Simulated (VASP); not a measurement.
Here is a VASP 6.6.1 calculation.

The input INCAR:

```
PREC = Accurate
ENCUT = 520
EDIFF = 1E-7
ISMEAR = -1
SIGMA = 0.05
LREAL = F
LASPH = T
NELM = 150
ALGO = Normal
ISIF = 2
LWAVE = F
LCHARG = F
ISPIN = 2
MAGMOM = 4 0
LORBIT = 11
LMAXMIX = 4
GGA = PE
ALDAC = 0.0
AGGAC = 0.0
NBANDS = 20
```

KPOINTS

```
regular mesh
0
Gamma
  9 9 9
```

File POSCAR:

```
MnS
1.0
    0.0000000000      2.5870196075      2.5870196075
    2.5870196075      0.0000000000      2.5870196075
    2.5870196075      2.5870196075      0.0000000000
Mn S
1 1
Direct
    0.0000000000      0.0000000000      0.0000000000
    0.5000000000      0.5000000000      0.5000000000
```

Potentials or basis: VASP PAW PBE potentials, release 64 (Mn_pv, S).

Run with:

```sh
$ cat potpaw_PBE.64/Mn_pv/POTCAR potpaw_PBE.64/S/POTCAR > POTCAR
$ mpirun -np 1 vasp_std > vasp.out
```

Predict the pressure.

14.5 GPa.

Estimate the site moments.

Mn +4.36; S +0.10 μB.

Predict the net moment.

4.83 μB per cell.

Caveat: the cell stands under pressure; a cell with one magnetic atom can't hold antiferromagnetic order, which such compounds often take.

Time and hardware: the VASP run behind this (2 atoms in its input) took 86 s (wall time) on one MPI rank of virtual AMD Turin. The host was shared with other jobs, which can slow a run.
